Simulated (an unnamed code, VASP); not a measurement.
## Two plane-wave programs on In2Bi

The input INCAR:

```
SYSTEM = In2Bi
ALGO = Fast
EDIFF = 1E-6
EDIFFG = -0.005
ENCUT = 600
GGA = CA
IBRION = 2
ISIF = 3
ISMEAR = 0
LASPH = .True.
LCHARG = .False.
LREAL = .False.
LWAVE = .False.
NELM = 100
NSW = 100
PREC = Accurate
SIGMA = 0.1
```

File KPOINTS:

```
k-points
0
Gamma
  9 9 12
  0 0 0
```

The input POSCAR:

```
In2Bi
1.0
    5.6123015212      0.0000000000      0.0000000000
   -2.8061507606      4.8603956911      0.0000000000
    0.0000000000      0.0000000000      3.3084050000
In Bi
2 1
Direct
    0.6666666700      0.3333333300      0.5000000000
    0.3333333300      0.6666666700      0.5000000000
    0.0000000000      0.0000000000      0.0000000000
```

Input for the unnamed code:

```yaml
crystal:
  lattice:
    - [5.6123015212, 0.0, 0.0]
    - [-2.8061507606, 4.8603956911, 0.0]
    - [0.0, 0.0, 3.308405]
  atoms:
    - { symbol: In, position: [0.66666667, 0.33333333, 0.5] }
    - { symbol: In, position: [0.33333333, 0.66666667, 0.5] }
    - { symbol: Bi, position: [0.0, 0.0, 0.0] }
basis:
  ecutwfc: 420
kpoints:
  mp_grid: { grid: [9, 9, 12] }
hamiltonian:
  xc: lda
scf:
  occupations: { method: gaussian, width: 0.1 }
output:
  forces: true
  stress: true
  eigenvalues: true
relax:
  adjacent_minimum: "off"
  f_tol: 0.005
  max_steps: 80
  cell: { stress_tol: 0.05 }
```

Alike in both runs: task relaxation of cell and atoms; functional LDA; k mesh 9 × 9 × 12; occupations gaussian, width 0.1 eV; no spin polarisation.

|  | VASP | unnamed code |
| --- | --- | --- |
| version | VASP 6.6.1 | unnamed code |
| potentials or method | VASP PAW LDA potentials, release 64 (In_d, Bi_d) | scalar-relativistic, plane waves, PAW |
| plane-wave cutoff (eV) | 600 | 420 |
| valence electrons in the cell | 41 | 41 |

The unnamed code gave:

- gap on the k mesh at the Fermi level, each at its own relaxed structure (eV): none
- relaxed volume (Å³/atom): 26.97
- relaxed length of the cell vector where the two differ most in proportion (Å): 3.233

Which values does VASP return?

gap on the k mesh at the Fermi level, each at its own relaxed structure (eV): none; relaxed volume (Å³/atom): 27.03; relaxed length of the cell vector where the two differ most in proportion (Å): 3.236.

LDA's correlation is that of Perdew and Zunger in VASP and of Perdew and Wang (1992) in the unnamed code. A gap of «none» marks a metal or a gap that the smearing closes.

Neither program's run includes spin-orbit coupling.
